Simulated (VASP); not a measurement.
Set up this calculation in VASP 6.6.1, as the native input.

- Task: single point
- Functional: LDA
- Potentials or basis: VASP PAW LDA potentials, release 64 (Ni_sv_GW, O)
- Cutoff: 700 eV
- k mesh: 12 × 12 × 6
- Occupations: gaussian, width 0.05 eV
- Spin: no spin polarisation
- Dipole correction: no
- Further INCAR settings: ALGO = Normal; EDIFF = 1e-06; NBANDS = 22

The structure of NiO2 lies in POSCAR:

```
NiO2
1.0
    2.8475295614      0.0000000000      0.0000000000
   -1.4237647807      2.4660329382      0.0000000000
    0.0000000000      0.0000000000      3.9594898551
Ni O
1 2
Direct
    0.0000000000      0.0000000000      0.5000000000
    0.6666666667      0.3333333333      0.7186230907
    0.3333333333      0.6666666667      0.2813769093
```

This cell differs from its parent crystal: c/a of the conventional cell at fixed volume 1.3905.

These files were run (other wordings do the same):

INCAR

```
ALGO     = Normal         # electronic algorithm
EDIFF    = 1E-6           # SCF threshold, eV
ENCUT    = 700            # plane-wave cutoff, eV
GGA      = CA             # functional
GGA_COMPAT= F            
ISIF     = 2              # what is computed and relaxed
ISMEAR   = 0              # smearing method
LASPH    = T              # aspherical terms in the spheres
LCHARG   = F              # write CHGCAR
LREAL    = F              # projectors in reciprocal space
LWAVE    = F              # write WAVECAR
NBANDS   = 22             # bands
NELM     = 120            # most SCF steps
PREC     = Accurate       # precision mode
SIGMA    = 0.05           # smearing width, eV
```

KPOINTS

```
k-points
0
Gamma
  12 12 6
```

Potentials or basis: VASP PAW LDA potentials, release 64 (Ni_sv_GW, O).

Launch:

```sh
$ cat potpaw_LDA.64/Ni_sv_GW/POTCAR potpaw_LDA.64/O/POTCAR > POTCAR
$ mpirun -np 1 vasp_std > vasp.out
```

Results of the run:

```yaml
Pressure: -5.2 GPa
Largest_force: 0.334 eV/Å
Band_gap_on_the_k_mesh: 0.52 eV (least direct gap 0.94 eV)
```

Caveat: the stress differs along the axes, from -9 to 3 GPa; the run has no spin polarisation.

It took 2.4 min on 1 thread of AMD EPYC 7R13 Processor (Zen 3) (shared host), peak memory 0.21 GiB.
